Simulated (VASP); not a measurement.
# Li17Nb16O48 (a cell with a defect) in VASP: a series of runs

Li17Nb16O48 (a cell with a defect) is run at these levels: PBE; tasks: single point.

All numbers are computed with VASP 6.6.1; they aren't measurements. Logs are shortened: lines on timing, memory, paths and dates and some standing lists are left out, and cuts for length are marked.

### 1 The cell of the first run

The cell holds a defect, 81 atoms: a = 11.101 Å, b = 11.101 Å, c = 11.101 Å, α = 55.75°, β = 55.75°, γ = 55.75°.

### 2 Single point, PBE

Input file INCAR:

```
SYSTEM = Li17Nb16O48
PREC = Accurate ; ENCUT = 520
EDIFF = 1E-7 ; ISMEAR = -1
SIGMA = 0.01 ; LREAL = Auto
LASPH = .True. ; NELM = 60
ALGO = Normal ; ISIF = 2
LWAVE = .False. ; LCHARG = .True.
GGA = PE ; LELF = .True.
LVHAR = .True. ; NELECT = 546.0
NBANDS = 320
```

Input file KPOINTS:

```
Automatic mesh
0
Gamma
  1 1 1
  0 0 0
```

Input file POSCAR:

```
Li17Nb16O48
1.0
    5.1899002700      2.9963903200      9.3444465000
   -5.1899002700      2.9963903200      9.3444465000
    0.0000000000     -5.9927806400      9.3444465000
Li Nb O
17 16 48
Direct
    0.3430219494      0.3423523148      0.3424074571
    0.1099141504      0.1095379555      0.1097930244
    0.3587879014      0.3588335966      0.8597464820
    0.1105634581      0.1101003579      0.6074619268
    0.3590562894      0.8594414049      0.3586775501
    0.1104763088      0.6073193716      0.1101748083
    0.3612366387      0.8591638518      0.8585262362
    0.1102594233      0.6097074829      0.6107228718
    0.8598416792      0.3586272877      0.3587492891
    0.6078679007      0.1099474542      0.1101340510
    0.8588828284      0.3607999568      0.8591221396
    0.6108856881      0.1100536546      0.6095615440
    0.8594335326      0.8586318299      0.3610356877
    0.6097791491      0.6106592986      0.1102937984
    0.8588539151      0.8585277609      0.8586427593
    0.6138142173      0.6134606433      0.6136808828
    0.4173424024      0.4177416266      0.4178041224
    0.5065627668      0.5061593095      0.5065032218
    0.2468564828      0.2464937372      0.2466076354
    0.4995410462      0.4992014534      1.0002343503
    0.2488299187      0.2496578459      0.7507242068
    0.4996811936      1.0001636817      0.4991850796
    0.2500095779      0.7505885988      0.2486478693
    0.5009920966      0.9979559916      0.9982017242
    0.2470346251      0.7516906517      0.7521035601
    1.0005074904      0.4991377485      0.4993430995
    0.7508589971      0.2486857361      0.2497067641
    0.9984323998      0.5007623786      0.9980460491
    0.7524555642      0.2466517682      0.7517017355
    0.9982292795      0.9981467693      0.5007911855
    0.7519846638      0.7520054733      0.2468049880
    1.0000147444      0.9996121771      0.9998011618
    0.7493777853      0.7490724089      0.7492420462
    0.1386674648      0.3207932206      0.4422292476
    0.3211680344      0.4420354998      0.1384066095
    0.4424447402      0.1382541778      0.3208864641
    0.1939385377      0.0685090757      0.3895553308
    0.3897361525      0.1936209435      0.0685726719
    0.0688306326      0.3894808534      0.1937581042
    0.1420981337      0.3225281907      0.9415702687
    0.3283909002      0.4442619369      0.6343774039
    0.4463941838      0.1375768659      0.8202950743
    0.1960906835      0.0706452078      0.8893812077
    0.3892836468      0.2075003075      0.5617921987
    0.0718023236      0.3904732409      0.6950297217
    0.1379246567      0.8203007663      0.4461059412
    0.3228568839      0.9414435922      0.1418408662
    0.4444166089      0.6342724984      0.3283251097
    0.2077962170      0.5616713202      0.3891113938
    0.3908230221      0.6950053581      0.0715779716
    0.0709340820      0.8892440767      0.1959404448
    0.1405905607      0.8211266466      0.9451203223
    0.3207346052      0.9477075545      0.6415863587
    0.4449086471      0.6402542400      0.8230521192
    0.1953694368      0.5722885061      0.8883679494
    0.3922608547      0.7004212853      0.5702101510
    0.0706057757      0.8911822557      0.6949901400
    0.6345215432      0.3281681749      0.4443825516
    0.8205877433      0.4459353081      0.1378770675
    0.9417344225      0.1417292071      0.3226188247
    0.6950573154      0.0716434994      0.3906548997
    0.8893964045      0.1958467486      0.0707833554
    0.5618660025      0.3891852889      0.2076020863
    0.6417281574      0.3203088199      0.9478465035
    0.8232215572      0.4446522357      0.6403320340
    0.9453298945      0.1403064003      0.8212411534
    0.6952306118      0.0703013522      0.8912649010
    0.8885905325      0.1950995210      0.5723163974
    0.5704839036      0.3919800252      0.7004482777
    0.6406123694      0.8228748330      0.4447307878
    0.8214609052      0.9450372361      0.1404264509
    0.9480056856      0.6414489755      0.3204672164
    0.7007101501      0.5701872334      0.3918928554
    0.8915348182      0.6948962487      0.0703317486
    0.5726712884      0.8883005223      0.1950842832
    0.6418401511      0.8192404067      0.9451504173
    0.8195952055      0.9450330420      0.6415669978
    0.9453881928      0.6414176347      0.8194005073
    0.6945039269      0.5705676266      0.8917929799
    0.8920277641      0.6942143630      0.5707290679
    0.5709689934      0.8915917524      0.6943062868
```

Potentials or basis: VASP PAW PBE potentials, release 64 (Li_sv, Nb_sv, O).

Run with:

```
$ cat potpaw_PBE.64/Li_sv/POTCAR potpaw_PBE.64/Nb_sv/POTCAR potpaw_PBE.64/O/POTCAR > POTCAR
$ mpirun -np 1 vasp_gam > vasp.out
```

OUTCAR:

```text
SYSTEM = Li17Nb16O48
   PREC = Accurate
   ENCUT = 520
   EDIFF = 1E-7
   ISMEAR = -1
   LREAL = Auto
   LASPH = .True.
   NELM = 60
   ISIF = 2
   GGA = PE
   NELECT = 546.0

 ion  position               nearest neighbor table
   1  0.343  0.342  0.342-  36 1.98  35 1.98  34 1.98  17 2.10  63 2.21  44 2.21  49 2.21  19 2.69

   2  0.110  0.110  0.110-  60 2.10  47 2.10  40 2.11  51 2.27  43 2.28  62 2.28
   3  0.359  0.359  0.860-  38 2.06  69 2.09  55 2.09  40 2.23  41 2.28  42 2.28
   4  0.111  0.110  0.607-  34 2.07  53 2.08  66 2.10  57 2.26  68 2.27  37 2.28
   5  0.359  0.859  0.359-  37 2.06  56 2.08  75 2.09  47 2.23  48 2.28  46 2.28
   6  0.110  0.607  0.110-  35 2.07  72 2.08  52 2.10  74 2.26  55 2.27  39 2.27
   7  0.361  0.859  0.859-  81 2.07  43 2.08  50 2.09  53 2.24  54 2.25  52 2.27
   8  0.110  0.610  0.611-  78 2.06  46 2.07  41 2.11  80 2.26  45 2.27
   9  0.860  0.359  0.359-  39 2.06  73 2.08  68 2.09  60 2.24  58 2.28  59 2.28
  10  0.608  0.110  0.110-  36 2.07  64 2.08  71 2.10  67 2.26  75 2.27  38 2.28
  11  0.859  0.361  0.859-  79 2.08  62 2.08  45 2.09  64 2.24  65 2.25  66 2.27
  12  0.611  0.110  0.610-  77 2.07  42 2.07  58 2.11  61 2.26  81 2.27
  13  0.859  0.859  0.361-  80 2.07  51 2.08  61 2.09  72 2.24  70 2.25  71 2.27
  14  0.610  0.611  0.110-  76 2.06  59 2.07  48 2.11  50 2.27  79 2.27
  15  0.859  0.859  0.859-  74 2.09  57 2.09  67 2.09  76 2.24  77 2.24  78 2.24
  16  0.614  0.613  0.614-  65 2.06  54 2.06  70 2.06
  17  0.417  0.418  0.418-  49 2.04  44 2.04  63 2.04   1 2.10  41 2.15  48 2.16  58 2.16  18 2.49

  18  0.507  0.506  0.507-  58 1.92  41 1.92  48 1.92  69 2.09  56 2.09  73 2.09  17 2.49
  19  0.247  0.246  0.247-  37 1.87  39 1.87  38 1.87  35 2.19  36 2.19  34 2.19   1 2.69
  20  0.500  0.499  0.000-  54 1.87  64 1.87  35 1.89  79 2.16  50 2.17  63 2.22
  21  0.249  0.250  0.751-  45 1.87  43 1.87  44 1.91  40 2.14  42 2.17  41 2.20
  22  0.500  0.000  0.499-  70 1.87  53 1.87  36 1.89  81 2.17  61 2.17  44 2.22
  23  0.250  0.751  0.249-  50 1.87  51 1.87  49 1.91  47 2.14  46 2.17  48 2.20
  24  0.501  0.998  0.998-  42 1.87  76 1.87  47 1.89  38 2.16  67 2.17  75 2.18
  25  0.247  0.752  0.752-  55 1.87  57 1.87  56 1.90  52 2.14  54 2.18  53 2.19
  26  0.001  0.499  0.499-  65 1.87  72 1.87  34 1.89  80 2.17  45 2.17  49 2.22
  27  0.751  0.249  0.250-  62 1.87  61 1.87  63 1.91  60 2.14  59 2.17  58 2.20
  28  0.998  0.501  0.998-  78 1.87  59 1.88  40 1.89  39 2.16  74 2.17  55 2.18
  29  0.752  0.247  0.752-  68 1.87  67 1.87  69 1.90  66 2.14  65 2.18  64 2.19
  30  0.998  0.998  0.501-  77 1.87  46 1.87  60 1.89  37 2.16  57 2.17  68 2.18
  31  0.752  0.752  0.247-  75 1.87  74 1.88  73 1.90  71 2.14  70 2.18  72 2.19
  32  0.000  1.000  1.000-  52 1.88  71 1.88  66 1.88  51 2.17  43 2.17  62 2.17
  33  0.749  0.749  0.749-  81 1.88  79 1.88  80 1.88  76 2.17  77 2.17  78 2.17
  34  0.139  0.321  0.442-  26 1.89   1 1.98   4 2.07  19 2.19
  35  0.321  0.442  0.138-  20 1.89   1 1.98   6 2.07  19 2.19
  36  0.442  0.138  0.321-  22 1.89   1 1.98  10 2.07  19 2.19
[... 31 lines left out ...]
  68  0.889  0.195  0.572-  29 1.87   9 2.09  30 2.18   4 2.27
  69  0.570  0.392  0.700-  29 1.90   3 2.09  18 2.09
  70  0.641  0.823  0.445-  22 1.87  16 2.06  31 2.18  13 2.25
  71  0.821  0.945  0.140-  32 1.88  10 2.10  31 2.14  13 2.27
  72  0.948  0.641  0.320-  26 1.87   6 2.08  31 2.19  13 2.24
  73  0.701  0.570  0.392-  31 1.90   9 2.08  18 2.09
  74  0.892  0.695  0.070-  31 1.88  15 2.09  28 2.17   6 2.26
  75  0.573  0.888  0.195-  31 1.87   5 2.09  24 2.18  10 2.27
  76  0.642  0.819  0.945-  24 1.87  14 2.06  33 2.17  15 2.24
  77  0.820  0.945  0.642-  30 1.87  12 2.07  33 2.17  15 2.24
  78  0.945  0.641  0.819-  28 1.87   8 2.06  33 2.17  15 2.24
  79  0.695  0.571  0.892-  33 1.88  11 2.08  20 2.16  14 2.27
  80  0.892  0.694  0.571-  33 1.88  13 2.07  26 2.17   8 2.26
  81  0.571  0.892  0.694-  33 1.88   7 2.07  22 2.17  12 2.27

  LATTYP: Found a trigonal (rhomboedric) cell.
[... 37 lines left out ...]
   TEBEG  =    0.0;   TEEND  =   0.0 temperature during run
   PSTRESS=    0.0 pullay stress
   NELECT =     546.0000    total number of electrons
   NUPDOWN=      -1.0000    fix difference up-down
   EMIN   =  10.00;   EMAX   =-10.00  energy-range for DOS
   EFERMI =   0.00;   METHOD = LEGACY
   ISMEAR =    -1;   SIGMA  =   0.01  broadening in eV -4-tet -1-fermi 0-gaus
   EFERMI_NEDOS =   21; number of points for ismear=-14 and -15
   IALGO  =     38    algorithm
   IMIX   =      4    mixing-type and parameters
     AMIX     =   0.40;   BMIX     =  1.00
     AMIX_MAG =   1.60;   BMIX_MAG =  1.00
  volume/ion in A,a.u.               =      10.76        72.64
  Fermi-wavevector in a.u.,A,eV,Ry     =   1.400613  2.646776 26.690795  1.961718
  Thomas-Fermi vector in A             =   2.523557
   LORBIT       =      0    0 simple, 1 ext, 2 COOP (PROOUT), +10 PAW based schemes
   GGA     = PE    functional components
   LHFCALC =     F    Hartree Fock is set to
   AEXX    =    0.0000 exact exchange contribution
   IVDW    =     0    specifies the selected vdW correction
   LEPSILON=     F    determine dielectric tensor
   LRPA    =     F    only Hartree local field effects (RPA)
 non-spin polarized calculation
  energy-cutoff  :      520.00
  volume of cell :      871.89
 maximum number of plane-waves:     11751
 NGX is ok and might be reduce to    84
   NGX = 41   NGY = 41   NGZ = 41

 number of electron     546.0000022 magnetization

 Free energy of the ion-electron system (eV)
  ---------------------------------------------------
  ext. energy  EPLUGINS =         0.00000000
  ---------------------------------------------------
  free energy    TOTEN  =      -649.04103785 eV

  energy without entropy =     -649.04103785  energy(sigma->0) =     -649.04103785

 E-fermi :   3.6498     XC(G=0): -10.6874

 val. band max:        3.3681913349   @ k =   0.0000   0.0000   0.0000
 cond. band min:       6.9874883787   @ k =   0.0000   0.0000   0.0000
 fundamental gap:      3.6192970438
 Fermi energy:         3.6497698096

 k-point     1 :       0.0000    0.0000    0.0000
  band No.  band energies     occupation
      1     -50.8948      2.00000
      2     -50.8856      2.00000
      3     -50.8540      2.00000
      4     -50.8522      2.00000
      5     -50.8507      2.00000
      6     -50.8469      2.00000
[... 277 lines left out ...]
    284       7.2118      0.00000
    285       7.4237      0.00000
 [bands above 285 left out]

------------------------ aborting loop because EDIFF is reached ----------------------------------------

  FORCE on cell =-STRESS in cart. coord.  units (eV):
  Direction    XX          YY          ZZ          XY          YZ          ZX
  --------------------------------------------------------------------------------------
  -------------------------------------------------------------------------------------
  Total      -11.3545921    -11.3847976     -3.6169724     -0.0030160     -0.0052645     -0.0189902
  in kB      -20.8650722    -20.9205775     -6.6465082     -0.0055422     -0.0096740     -0.0348962
  external PRESSURE =     -16.1440526 kB  Pullay stress =       0.0000000 kB

 VOLUME and BASIS-vectors are now :
 -----------------------------------------------------------------------------
  energy-cutoff  :      520.00
  volume of cell :      871.89
      direct lattice vectors                 reciprocal lattice vectors
     5.189900270  2.996390320  9.344446500     0.096340965  0.055622482  0.035671811
    -5.189900270  2.996390320  9.344446500    -0.096340965  0.055622482  0.035671811
     0.000000000 -5.992780640  9.344446500     0.000000000 -0.111244964  0.035671811

 POSITION                                       TOTAL-FORCE (eV/Angst)
 -----------------------------------------------------------------------------------
      0.00348      0.00168      9.60405        -0.002078     -0.001170      0.025114
      0.00195     -0.00040      3.07661        -0.000709      0.001317      0.001852
     -0.00024     -3.00200     14.73963         0.000167      0.001671     -0.002852
      0.00240     -2.97919      7.73838        -0.001505     -0.004199     -0.007182
     -2.59695      1.50162     14.73783         0.001083      0.000619     -0.000979
     -2.57857      1.49054      7.73693        -0.003553      0.001168     -0.006100
[... 73 lines left out ...]
      1.02663      1.33275     20.15570         0.008537     -0.009682     -0.011827
     -1.66400      0.22158     20.15473        -0.004251      0.012295     -0.011142
 -----------------------------------------------------------------------------------
    total drift:                                0.003577     -0.001539      0.017121

  FREE ENERGIE OF THE ION-ELECTRON SYSTEM (eV)
  ---------------------------------------------------
  free  energy   TOTEN  =      -649.0410378516 eV

  energy  without entropy=     -649.0410378516  energy(sigma->0) =     -649.04103785
```

Wall time 18 min (1 thread of Intel Xeon Platinum 8259CL at 2.50GHz (Skylake/Cascade Lake), shared host); peak memory 1.1 GiB.

What came out:

* Free energy: -649.0410 eV
* Largest force: 0.044 eV/Å

Forces in eV/Å, atoms in the order of the input:
```
Li  -0.002 -0.001  0.025
Li  -0.001  0.001  0.002
Li   0.000  0.002 -0.003
Li  -0.002 -0.004 -0.007
Li   0.001  0.001 -0.001
Li  -0.004  0.001 -0.006
Li   0.002 -0.003 -0.003
Li   0.002 -0.001 -0.007
Li   0.000 -0.001 -0.001
Li   0.001  0.000 -0.007
Li  -0.002  0.002 -0.001
Li   0.000 -0.001 -0.003
Li  -0.001 -0.001 -0.005
Li  -0.001  0.000 -0.006
Li   0.000  0.000  0.001
Li  -0.001  0.001 -0.008
Li   0.004  0.003 -0.001
Nb  -0.007  0.011  0.033
Nb  -0.001  0.001  0.028
Nb  -0.005  0.001  0.038
Nb   0.001 -0.001  0.042
Nb  -0.001 -0.011  0.025
Nb   0.002 -0.002  0.035
Nb  -0.005  0.006  0.043
Nb   0.006  0.004  0.036
Nb  -0.011  0.005  0.037
Nb  -0.004  0.000  0.035
Nb   0.012 -0.014  0.037
Nb  -0.009 -0.002  0.039
Nb   0.008  0.007  0.041
Nb   0.002 -0.001  0.042
Nb  -0.001 -0.002  0.032
Nb   0.005  0.001  0.026
O    0.000  0.008 -0.014
O    0.007  0.000 -0.009
O   -0.004 -0.004 -0.010
O   -0.008 -0.006 -0.017
O    0.010 -0.005 -0.017
O   -0.001  0.011 -0.018
O   -0.006  0.010 -0.013
O    0.008 -0.009 -0.012
O   -0.013 -0.006 -0.015
O   -0.010 -0.005 -0.009
O    0.004 -0.006 -0.007
O    0.007  0.008 -0.005
O    0.002  0.012 -0.015
O    0.009 -0.003 -0.011
O   -0.004 -0.007 -0.005
O   -0.010 -0.002 -0.010
O    0.005 -0.010 -0.010
O   -0.001  0.013 -0.008
O    0.000  0.010 -0.011
O    0.011 -0.003 -0.011
O   -0.006 -0.005 -0.006
O   -0.008 -0.006 -0.012
O    0.010 -0.009 -0.013
O   -0.007  0.010 -0.013
O    0.004  0.009 -0.013
O    0.009 -0.002 -0.016
O   -0.009 -0.006 -0.013
O   -0.007  0.004 -0.002
O    0.010 -0.004 -0.006
O    0.009  0.006 -0.008
O    0.003  0.013 -0.009
O    0.010 -0.007 -0.006
O   -0.011 -0.006 -0.012
O   -0.004 -0.009 -0.015
O    0.012 -0.001 -0.015
O    0.002  0.009 -0.013
O   -0.004  0.010 -0.005
O    0.010 -0.004 -0.013
O   -0.003 -0.006 -0.009
O   -0.007 -0.014 -0.017
O    0.010  0.000 -0.012
O   -0.007  0.010 -0.015
O    0.003  0.008 -0.009
O    0.004 -0.010 -0.010
O   -0.012  0.002 -0.011
O   -0.009 -0.003 -0.011
O    0.009 -0.010 -0.012
O   -0.004  0.012 -0.011
```

Caveat: the k points lie up to 0.73 Å⁻¹ apart; the cell carries a net charge on a neutralising background, which shifts energy and pressure; the cell is charged against a uniform background, so pressure and absolute levels hang on convention; the cutoff is under 1.25 times the usual one of these potentials, so pressure, stress and relaxed cells hold a basis-set (Pulay) error.

(Continued in part 2 of 2.)
